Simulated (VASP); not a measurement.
Crystal: YPt3.

```
Y Pt
1.0
     4.06900    0.00000    0.00000
     0.00000    4.06900    0.00000
     0.00000    0.00000    4.06900
Y Pt
1 3
Direct
  0.00000 0.00000 0.00000
  0.00000 0.50000 0.50000
  0.50000 0.00000 0.50000
  0.50000 0.50000 0.00000
```

* Program: VASP 6.6.1
* Task: relaxation of cell and atoms
* Functional: PBEsol
* Dispersion: D3(BJ)
* Potentials or basis: VASP PAW PBE potentials, release 64 (Y_sv, Pt)
* Cutoff: 500 eV
* k mesh: 6 × 6 × 6
* Occupations: methfessel-paxton, width 0.1 eV
* Spin: no spin polarisation

At the start: pressure -8.0 GPa; volume 16.84 Å³/atom.

Q: How do energy, volume and symmetry change on relaxing?

A: Over 4 steps the energy falls by 17.2 meV/atom and the volume is 16.18 Å³/atom (-3.9 %); space group Pm-3m (No. 221, to 0.1 Å) before and after.

The path:
```tsv
step	energy change (eV)	largest force (eV/Å)	pressure (GPa)	volume (Å³)
1	0.0000	0.0000	-7.98	67.37
2	0.2726	0.0000	22.84	59.51
3	-0.0687	0.0000	-0.24	64.80
4	-0.0687	0.0000	-0.03	64.73
```

Final structure:
```cif
data_structure
_symmetry_space_group_name_H-M 'P 1'
_symmetry_Int_Tables_number 1
_cell_length_a 4.0152
_cell_length_b 4.0152
_cell_length_c 4.0152
_cell_angle_alpha 90.000
_cell_angle_beta 90.000
_cell_angle_gamma 90.000
_cell_volume 64.73
loop_
_atom_site_label
_atom_site_type_symbol
_atom_site_fract_x
_atom_site_fract_y
_atom_site_fract_z
_atom_site_occupancy
Y1 Y 0.00000 0.00000 0.00000 1
Pt1 Pt 0.00000 0.50000 0.50000 1
Pt2 Pt 0.50000 0.00000 0.50000 1
Pt3 Pt 0.50000 0.50000 0.00000 1
```

Caveat: the PAW data sets were made with another functional, which shifts forces and pressure a little.

Run time: the PBEsol+D3(BJ) cell relaxation behind this (4 atoms in its input) took 70 s of wall time on one MPI rank of Intel Xeon 8481C. Command: `mpirun -np 1 vasp_std > vasp.out`. The host was shared, so the time is rough.
